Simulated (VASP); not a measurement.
Here is a VASP 6.6.1 calculation.

File INCAR:

```
PREC = Accurate ; ENCUT = 500
EDIFF = 1E-6 ; ISMEAR = 0
SIGMA = 0.1 ; LREAL = False
LASPH = True ; NELM = 120
ALGO = Normal ; ISIF = 2
LWAVE = False ; LCHARG = False
GGA = PE ; NBANDS = 16
GGA_COMPAT = False
```

The input KPOINTS:

```
regular mesh
0
Gamma
  12 12 12
```

File POSCAR:

```
SiB4
1.0
   -2.2694665039      2.2694665039      2.2694665039
    2.2694665039     -2.2694665039      2.2694665039
    2.2694665039      2.2694665039     -2.2694665039
Si B
1 4
Direct
    0.0000000000      0.0000000000      0.0000000000
    0.0000000000      0.0000000000      0.5000000000
    0.0000000000      0.5000000000      0.0000000000
    0.5000000000      0.0000000000      0.0000000000
    0.5000000000      0.5000000000      0.5000000000
```

Potentials or basis: VASP PAW PBE potentials, release 64 (Si, B).

Launch:

```bash
$ cat potpaw_PBE.64/Si/POTCAR potpaw_PBE.64/B/POTCAR > POTCAR
$ mpirun -np 1 vasp_std > vasp.out
```

**Question.** What does it give for the band gap on the k mesh?

**Answer.** Zero (bands 8 and 9 overlap by 3.34 eV).

**Question.** What does it give for the pressure?

**Answer.** -0.2 GPa.

Run time: the PBE single point behind this (5 atoms in its input) needed 66 s on one MPI rank of Intel Xeon (Emerald Rapids). The host was shared with other jobs, which can slow a run.
